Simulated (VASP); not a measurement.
# Cr (Im-3m) in VASP: notebook, part 2 of 2

VASP 6.6.1.

## (3) Single point, r2SCAN

This run uses another cell than the first one, of 10.98 Å³/atom, 1.033 times its volume.

Contents of POSCAR:

```
Cr
1.0
   -1.4000709687      1.4000709687      1.4000709687
    1.4000709687     -1.4000709687      1.4000709687
    1.4000709687      1.4000709687     -1.4000709687
Cr
1
Direct
    0.0000000000      0.0000000000      0.0000000000
```

Contents of INCAR.step1:

```
PREC = Accurate ; ENCUT = 550
ISMEAR = -1 ; SIGMA = 0.1
LREAL = False ; LASPH = True
NELM = 120 ; NBANDS = 12
GGA = PE ; ALGO = Normal
EDIFF = 1E-5 ; LWAVE = True
LCHARG = False ; GGA_COMPAT = False
```

Contents of INCAR.step2:

```
PREC = Accurate ; ENCUT = 550
EDIFF = 1E-6 ; ISMEAR = -1
SIGMA = 0.1 ; LREAL = False
LASPH = True ; NELM = 120
ALGO = Normal ; ISIF = 2
LWAVE = False ; LCHARG = True
METAGGA = R2SCAN ; LMIXTAU = True
LELF = True ; LVHAR = True
NBANDS = 12 ; ISTART = 1
GGA_COMPAT = False
```

Contents of KPOINTS:

```
regular mesh
0
Gamma
  17 17 17
```

Potentials or basis: VASP PAW PBE potentials, release 64 (Cr_pv).

On the command line:

```sh
cat potpaw_PBE.64/Cr_pv/POTCAR > POTCAR
cp INCAR.step1 INCAR
mpirun -np 1 vasp_std > vasp.out
cp INCAR.step2 INCAR
mpirun -np 1 vasp_std > vasp.out
```

OUTCAR:

```text
PREC = Accurate
   ENCUT = 550
   EDIFF = 1E-6
   ISMEAR = -1
   LREAL = False
   LASPH = True
   NELM = 120
   ISIF = 2
   METAGGA = R2SCAN
   ISTART = 1

 ion  position               nearest neighbor table
   1  0.000  0.000  0.000-

  LATTYP: Found a body centered cubic cell.
 ALAT       =     2.8001419374

  Lattice vectors:

 A1 = (  -1.4000709687,   1.4000709687,   1.4000709687)
 A2 = (   1.4000709687,  -1.4000709687,   1.4000709687)
 A3 = (   1.4000709687,   1.4000709687,  -1.4000709687)

Analysis of symmetry for initial positions (statically):
=====================================================================
 Subroutine PRICEL returns:
 Original cell was already a primitive cell.

 Routine SETGRP: Setting up the symmetry group for a
 body centered cubic supercell.

 Subroutine GETGRP returns: Found 48 space group operations
 (whereof 48 operations were pure point group operations)
 out of a pool of 48 trial point group operations.

The static configuration has the point symmetry O_h .

Analysis of symmetry for dynamics (positions and initial velocities):
=====================================================================
 Subroutine PRICEL returns:
 Original cell was already a primitive cell.

 Routine SETGRP: Setting up the symmetry group for a
 body centered cubic supercell.

 Subroutine GETGRP returns: Found 48 space group operations
 (whereof 48 operations were pure point group operations)
 out of a pool of 48 trial point group operations.

The dynamic configuration has the point symmetry O_h .

 Subroutine INISYM returns: Found 48 space group operations
 (whereof 48 operations are pure point group operations),
 and found     1 'primitive' translations

----------------------------------------------------------------------------------------

                                     Primitive cell

  volume of cell :      10.9777

  direct lattice vectors                    reciprocal lattice vectors
    -1.400070969  1.400070969  1.400070969     0.000000000  0.357124754  0.357124754
     1.400070969 -1.400070969  1.400070969     0.357124754  0.000000000  0.357124754
     1.400070969  1.400070969 -1.400070969     0.357124754  0.357124754  0.000000000

  length of vectors
     2.424994052  2.424994052  2.424994052     0.505050670  0.505050670  0.505050670

  position of ions in fractional coordinates (direct lattice)
     0.000000000  0.000000000  0.000000000

  ion indices of the primitive-cell ions
   primitive index   ion index
                 1           1

----------------------------------------------------------------------------------------

 KPOINTS: regular mesh

Automatic generation of k-mesh.
 Grid dimensions read from file:
 generate k-points for:   17   17   17

 Generating k-lattice:

  Cartesian coordinates                     Fractional coordinates (reciprocal lattice)
     0.000000000  0.021007338  0.021007338     0.058823529  0.000000000  0.000000000
     0.021007338  0.000000000  0.021007338     0.000000000  0.058823529  0.000000000
     0.021007338  0.021007338  0.000000000     0.000000000  0.000000000  0.058823529

  Length of vectors
     0.029708863  0.029708863  0.029708863

  Shift w.r.t. Gamma in fractional coordinates (k-lattice)
     0.000000000  0.000000000  0.000000000

 Subroutine IBZKPT returns following result:
 ===========================================

 Found    165 irreducible k-points:

 Following reciprocal coordinates:
            Coordinates               Weight
  0.000000  0.000000  0.000000      1.000000
  0.058824  0.000000  0.000000     12.000000
  0.117647  0.000000  0.000000     12.000000
  0.176471  0.000000  0.000000     12.000000
  0.235294  0.000000  0.000000     12.000000
  0.294118  0.000000  0.000000     12.000000
[... 16 lines left out ...]
  0.411765  0.117647  0.000000     48.000000
  0.176471  0.176471  0.000000     24.000000
 [... further k-points ...]
   k-points           NKPTS =    165   k-points in BZ     NKDIM =    165   number of bands    NBANDS=     12
   number of dos      NEDOS =    301   number of ions     NIONS =      1
   total plane-waves  NPLWV =   8000
   dimension x,y,z NGX =    20 NGY =   20 NGZ =   20
   dimension x,y,z NGXF=    40 NGYF=   40 NGZF=   40
   ions per type =               1
   NGX,Y,Z   is equivalent  to a cutoff of  13.71, 13.71, 13.71 a.u.
   NGXF,Y,Z  is equivalent  to a cutoff of  27.42, 27.42, 27.42 a.u.
 SYSTEM =  unknown system
   PREC   = accura    normal or accurate (medium, high low for compatibility)
   ISTART =      1    job   : 0-new  1-cont  2-samecut
   ICHARG =      0    charge: 1-file 2-atom 10-const
   ISPIN  =      1    spin polarized calculation?
   LNONCOLLINEAR =      F non collinear calculations
   LSORBIT =      F    spin-orbit coupling
   LASPH  =      T    aspherical Exc in radial PAW
   ENCUT  =  550.0 eV  40.42 Ry    6.36 a.u.   4.64  4.64  4.64*2*pi/ulx,y,z
   NELM   =    120;   NELMIN=  2; NELMDL=  0     # of ELM steps
   EDIFF  = 0.1E-05   stopping-criterion for ELM
   LREAL  =      F    real-space projection
   EDIFFG = 0.1E-04   stopping-criterion for IOM
   NSW    =      0    number of steps for IOM
   IBRION =     -1    ionic relax: 0-MD 1-quasi-New 2-CG
   NFREE  =      0    steps in history (QN), initial steepest desc. (CG)
   ISIF   =      2    stress and relaxation
   ISYM   =      2    0-nonsym 1-usesym 2-fastsym
   POTIM  = 0.5000    time-step for ionic-motion
   TEBEG  =    0.0;   TEEND  =   0.0 temperature during run
   PSTRESS=    0.0 pullay stress
   NELECT =      12.0000    total number of electrons
   NUPDOWN=      -1.0000    fix difference up-down
   EMIN   =  10.00;   EMAX   =-10.00  energy-range for DOS
   EFERMI =   0.00;   METHOD = LEGACY
   ISMEAR =    -1;   SIGMA  =   0.10  broadening in eV -4-tet -1-fermi 0-gaus
   EFERMI_NEDOS =   21; number of points for ismear=-14 and -15
   IALGO  =     38    algorithm
   IMIX   =      4    mixing-type and parameters
     AMIX     =   0.40;   BMIX     =  1.00
     AMIX_MAG =   1.60;   BMIX_MAG =  1.00
  volume/ion in A,a.u.               =      10.98        74.08
  Fermi-wavevector in a.u.,A,eV,Ry     =   1.686418  3.186868 38.695041  2.844005
  Thomas-Fermi vector in A             =   2.769086
   LORBIT       =      0    0 simple, 1 ext, 2 COOP (PROOUT), +10 PAW based schemes
   METAGGA = R2SCAN    functional components
   LHFCALC =     F    Hartree Fock is set to
   AEXX    =    0.0000 exact exchange contribution
   IVDW    =     0    specifies the selected vdW correction
   LEPSILON=     F    determine dielectric tensor
   LRPA    =     F    only Hartree local field effects (RPA)
 non-spin polarized calculation
  energy-cutoff  :      550.00
  volume of cell :       10.98
 maximum number of plane-waves:       333
   NGX =  9   NGY =  9   NGZ =  9

 number of electron      12.0000009 magnetization

 Free energy of the ion-electron system (eV)
  ---------------------------------------------------
  ext. energy  EPLUGINS =         0.00000000
  ---------------------------------------------------
  free energy    TOTEN  =       -14.80623000 eV

  energy without entropy =      -14.78684671  energy(sigma->0) =      -14.79653836

 E-fermi :  11.6922     XC(G=0): -15.3229

 val. band max:       11.6836611790   @ k =  -0.2941   0.3529   0.1765
 cond. band min:      11.7542075893   @ k =  -0.2941   0.3529   0.2353
 fundamental gap:      0.0705464103
 Fermi energy:        11.6922153119

 k-point     1 :       0.0000    0.0000    0.0000
  band No.  band energies     occupation
      1     -32.5908      2.00000
      2     -32.5908      2.00000
      3     -32.5908      2.00000
      4       3.0625      2.00000
      5      10.6374      1.99995
      6      10.6374      1.99995
      7      10.6374      1.99995
      8      13.1461      0.00000
      9      13.1461      0.00000
     10      14.9606      0.00000
     11      35.1578      0.00000
     12      35.1578      0.00000
[... 331 lines left out ...]
 k-point    24 :       0.1765    0.1765    0.0000
  band No.  band energies     occupation
      1     -33.3084      2.00000
      2     -32.8220      2.00000
      3     -32.6634      2.00000
      4       6.5678      2.00000
      5       9.5479      2.00000
      6       9.7333      2.00000
      7      12.5201      0.00051
      8      13.3975      0.00000
      9      13.7584      0.00000
     10      14.9616      0.00000
     11      29.0745      0.00000
     12      30.1385      0.00000

 [... further k-points ...]

------------------------ aborting loop because EDIFF is reached ----------------------------------------

  FORCE on cell =-STRESS in cart. coord.  units (eV):
  Direction    XX          YY          ZZ          XY          YZ          ZX
  --------------------------------------------------------------------------------------
  -------------------------------------------------------------------------------------
  Total        0.6780510      0.6780510      0.6780510      0.0000000      0.0000000      0.0000000
  in kB       98.9607058     98.9607058     98.9607058      0.0000000      0.0000000      0.0000000
  external PRESSURE =      98.9607058 kB  Pullay stress =       0.0000000 kB

 VOLUME and BASIS-vectors are now :
 -----------------------------------------------------------------------------
  energy-cutoff  :      550.00
  volume of cell :       10.98
      direct lattice vectors                 reciprocal lattice vectors
    -1.400070969  1.400070969  1.400070969     0.000000000  0.357124754  0.357124754
     1.400070969 -1.400070969  1.400070969     0.357124754  0.000000000  0.357124754
     1.400070969  1.400070969 -1.400070969     0.357124754  0.357124754  0.000000000

 POSITION                                       TOTAL-FORCE (eV/Angst)
 -----------------------------------------------------------------------------------
      0.00000      0.00000      0.00000         0.000000     -0.000000      0.000000
 -----------------------------------------------------------------------------------
    total drift:                                0.000000     -0.000000      0.000000

  FREE ENERGIE OF THE ION-ELECTRON SYSTEM (eV)
  ---------------------------------------------------
  free  energy   TOTEN  =       -14.8062300040 eV

  energy  without entropy=      -14.7868467067  energy(sigma->0) =      -14.79653836
```

Run time: 2.5 min. Hardware: 1 thread of Intel Xeon 8259CL, shared host; peak memory 0.15 GiB.

What came out:

```yaml
Free_energy: -14.8062 eV
Pressure: 9.9 GPa
Band_gap_on_the_k_mesh: zero (band 6 reaches 14.24 eV, above the bottom of band 7 at 10.64 eV)
```

Caveat: the PAW data sets were made with another functional, which shifts forces and pressure a little; the run has no spin polarisation.

## (4) Single point, r2SCAN

This run uses another cell than the first one, of 11.32 Å³/atom, 1.065 times its volume.

Contents of POSCAR:

```
Cr
1.0
   -1.4146560909      1.4146560909      1.4146560909
    1.4146560909     -1.4146560909      1.4146560909
    1.4146560909      1.4146560909     -1.4146560909
Cr
1
Direct
    0.0000000000      0.0000000000      0.0000000000
```

Contents of INCAR.step1:

```
PREC = Accurate
ENCUT = 550
ISMEAR = -1
SIGMA = 0.1
LREAL = F
LASPH = T
NELM = 120
NBANDS = 12
GGA = PE
ALGO = Normal
EDIFF = 1E-5
LWAVE = T
LCHARG = F
GGA_COMPAT = F
```

Contents of INCAR.step2:

```
PREC = Accurate
ENCUT = 550
EDIFF = 1E-6
ISMEAR = -1
SIGMA = 0.1
LREAL = F
LASPH = T
NELM = 120
ALGO = Normal
ISIF = 2
LWAVE = F
LCHARG = F
METAGGA = R2SCAN
LMIXTAU = T
NBANDS = 12
ISTART = 1
GGA_COMPAT = F
```

KPOINTS is that of step 3.

Potentials or basis: VASP PAW PBE potentials, release 64 (Cr_pv).

On the command line:

```sh
cat potpaw_PBE.64/Cr_pv/POTCAR > POTCAR
cp INCAR.step1 INCAR
mpirun -np 1 vasp_std > vasp.out
cp INCAR.step2 INCAR
mpirun -np 1 vasp_std > vasp.out
```

OUTCAR:

```text
PREC = Accurate
   ENCUT = 550
   EDIFF = 1E-6
   ISMEAR = -1
   LREAL = F
   LASPH = T
   NELM = 120
   ISIF = 2
   METAGGA = R2SCAN
   ISTART = 1

 ion  position               nearest neighbor table
   1  0.000  0.000  0.000-

  LATTYP: Found a body centered cubic cell.
 ALAT       =     2.8293121818

  Lattice vectors:

 A1 = (  -1.4146560909,   1.4146560909,   1.4146560909)
 A2 = (   1.4146560909,  -1.4146560909,   1.4146560909)
[... 537 lines left out ...]
     11      28.2240      0.00000
     12      29.2735      0.00000

 [... further k-points ...]

------------------------ aborting loop because EDIFF is reached ----------------------------------------

  FORCE on cell =-STRESS in cart. coord.  units (eV):
  Direction    XX          YY          ZZ          XY          YZ          ZX
  --------------------------------------------------------------------------------------
  -------------------------------------------------------------------------------------
  Total        0.0367208      0.0367208      0.0367208      0.0000000      0.0000000      0.0000000
  in kB        5.1952943      5.1952943      5.1952943      0.0000000      0.0000000      0.0000000
  external PRESSURE =       5.1952943 kB  Pullay stress =       0.0000000 kB

 VOLUME and BASIS-vectors are now :
 -----------------------------------------------------------------------------
  energy-cutoff  :      550.00
  volume of cell :       11.32
      direct lattice vectors                 reciprocal lattice vectors
    -1.414656091  1.414656091  1.414656091     0.000000000  0.353442793  0.353442793
     1.414656091 -1.414656091  1.414656091     0.353442793  0.000000000  0.353442793
     1.414656091  1.414656091 -1.414656091     0.353442793  0.353442793  0.000000000

 POSITION                                       TOTAL-FORCE (eV/Angst)
 -----------------------------------------------------------------------------------
      0.00000      0.00000      0.00000         0.000000     -0.000000     -0.000000
 -----------------------------------------------------------------------------------
    total drift:                                0.000000     -0.000000      0.000000

  FREE ENERGIE OF THE ION-ELECTRON SYSTEM (eV)
  ---------------------------------------------------
  free  energy   TOTEN  =       -14.8174158393 eV

  energy  without entropy=      -14.7971240705  energy(sigma->0) =      -14.80726995
```

OUTCAR.step1:

```text
PREC = Accurate
   ENCUT = 550
   ISMEAR = -1
   LREAL = F
   LASPH = T
   NELM = 120
[... 573 lines left out ...]

 POSITION                                       TOTAL-FORCE (eV/Angst)
 -----------------------------------------------------------------------------------
      0.00000      0.00000      0.00000        -0.000000     -0.000000      0.000000
 -----------------------------------------------------------------------------------
    total drift:                                0.000000     -0.000000      0.000000

  FREE ENERGIE OF THE ION-ELECTRON SYSTEM (eV)
  ---------------------------------------------------
  free  energy   TOTEN  =        -9.5260262179 eV

  energy  without entropy=       -9.5042358476  energy(sigma->0) =       -9.51513103
```

OSZICAR.step1:

```text
N       E                     dE             d eps       ncg     rms          rms(c)
DAV:   1     0.826926799130E+02    0.82693E+02   -0.72492E+03  3976   0.125E+03
DAV:   2    -0.989570306198E+01   -0.92588E+02   -0.89143E+02  4040   0.304E+02
DAV:   3    -0.111577895187E+02   -0.12621E+01   -0.12560E+01  4364   0.424E+01
DAV:   4    -0.111642159069E+02   -0.64264E-02   -0.64262E-02  4208   0.304E+00
DAV:   5    -0.111642924161E+02   -0.76509E-04   -0.76510E-04  4320   0.305E-01    0.132E+01
DAV:   6    -0.955314031624E+01    0.16112E+01   -0.42008E+00  4148   0.349E+01    0.192E+00
DAV:   7    -0.953615857024E+01    0.16982E-01   -0.46735E-02  4080   0.290E+00    0.103E+00
DAV:   8    -0.952602248945E+01    0.10136E-01   -0.25539E-03  4300   0.819E-01    0.125E-01
DAV:   9    -0.952603433944E+01   -0.11850E-04   -0.41008E-04  4024   0.316E-01    0.350E-02
DAV:  10    -0.952602621788E+01    0.81216E-05   -0.11040E-05  2440   0.600E-02
   1 F= -.95260262E+01 E0= -.95151310E+01  d E =-.217904E-01
```

Run time: 2.1 min. Hardware: 1 thread of Intel Xeon 8259CL, shared host; peak memory 0.14 GiB.

Results:

| Property | Result |
| --- | --- |
| Free energy | -14.8174 eV |
| Pressure | 0.5 GPa |
| Band gap on the k mesh | zero (band 6 reaches 13.66 eV, above the bottom of band 7 at 10.22 eV) |

Levels at points of the mesh, in eV from the Fermi level:
```
           k point  band 3  band 4  band 5  band 6  band 7  band 8  band 9  band 10
(0.00, 0.00, 0.00)  -44.33   -8.51   -1.01   -1.01   -1.01    1.42    1.42     3.20
```

Caveat: the PAW data sets were made with another functional, which shifts forces and pressure a little; the run has no spin polarisation. Spin polarisation is off, so any magnetic state and its effect on volume and gap are missing.

## (5) Overview

| cell | gap on the mesh (eV) | pressure (GPa) |
| --- | --- | --- |
| a = 2.399 Å, angles 109.5°, 1 atom | none | 20.8 |
| a = 2.425 Å, angles 109.5°, 1 atom | none | 9.9 |
| a = 2.450 Å, angles 109.5°, 1 atom | none | 0.5 |

Alike in all rows: task single point; level r2SCAN; potentials or basis VASP PAW PBE potentials, release 64 (Cr_pv); no spin polarisation; k mesh 17 × 17 × 17; cutoff (eV) 550; smearing fermi-dirac 0.1 eV.

Caveats: the PAW data sets were made with another functional, which shifts forces and pressure a little; the run has no spin polarisation.

Absolute energies hang on the potentials; compare differences alone.
